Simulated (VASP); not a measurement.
Write the native input for VASP 6.6.1 that does the following.

- Task: electric field gradients
- Functional: r2SCAN
- Potentials or basis: VASP PAW PBE potentials, release 64 (Ru_pv)
- Cutoff: 520 eV
- k mesh: 14 × 14 × 8
- Occupations: fermi-dirac, width 0.05 eV
- Spin: no spin polarisation
- Dipole correction: no
- Further INCAR settings: ALGO = Normal; EDIFF = 1e-08; NBANDS = 21

The system is Ru.

```
CELL_PARAMETERS angstrom
2.73021 0.00000 0.00000
-1.36510 2.36443 0.00000
0.00000 0.00000 4.30338
ATOMIC_POSITIONS crystal
Ru 0.33333 0.66667 0.25000
Ru 0.66667 0.33333 0.75000
```

One way to write it, as run:

POSCAR

```
Ru
1.0
    2.7302060883      0.0000000000      0.0000000000
   -1.3651030441      2.3644278300      0.0000000000
    0.0000000000      0.0000000000      4.3033769481
Ru
2
Direct
    0.3333333333      0.6666666667      0.2500000000
    0.6666666667      0.3333333333      0.7500000000
```

INCAR.step1

```
SYSTEM = Ru
PREC = Accurate ; ENCUT = 520
ISMEAR = -1 ; SIGMA = 0.05
LREAL = .FALSE. ; LASPH = .TRUE.
NELM = 100 ; NBANDS = 21
GGA = PE ; ALGO = Normal
EDIFF = 1E-4 ; LWAVE = .TRUE.
LCHARG = .FALSE.
```

INCAR.step2

```
SYSTEM = Ru
PREC = Accurate ; ENCUT = 520
EDIFF = 1E-8 ; ISMEAR = -1
SIGMA = 0.05 ; LREAL = .FALSE.
LASPH = .TRUE. ; NELM = 100
ALGO = Normal ; ISIF = 2
LWAVE = .FALSE. ; LCHARG = .FALSE.
METAGGA = R2SCAN ; LMIXTAU = .TRUE.
LEFG = .TRUE. ; NBANDS = 21
ISTART = 1
```

KPOINTS

```
regular mesh
0
G
  14 14 8
  0 0 0
```

Potentials or basis: VASP PAW PBE potentials, release 64 (Ru_pv).

Command:

```console
$ cat potpaw_PBE.64/Ru_pv/POTCAR > POTCAR
$ cp INCAR.step1 INCAR
$ mpirun -np 1 vasp_std > vasp.out
$ cp INCAR.step2 INCAR
$ mpirun -np 1 vasp_std > vasp.out
```

It gave:

| Item | Value |
| --- | --- |
| Pressure | -7.8 GPa |
| Band gap on the k mesh | zero (bands 14 and 15 overlap by 3.16 eV) |
| Largest electric field gradient by atom | Ru -13.4 V/Å² |

Caveat: the cell stands under tension; without QUAD_EFG the Cq values of the log hold for a quadrupole moment of 1 mb, not for the nuclei; the PAW data sets were made with another functional, which shifts forces and pressure a little.

Run time: 3.5 min on 1 thread of Intel Xeon 8481C (shared host), peak memory 0.18 GiB.
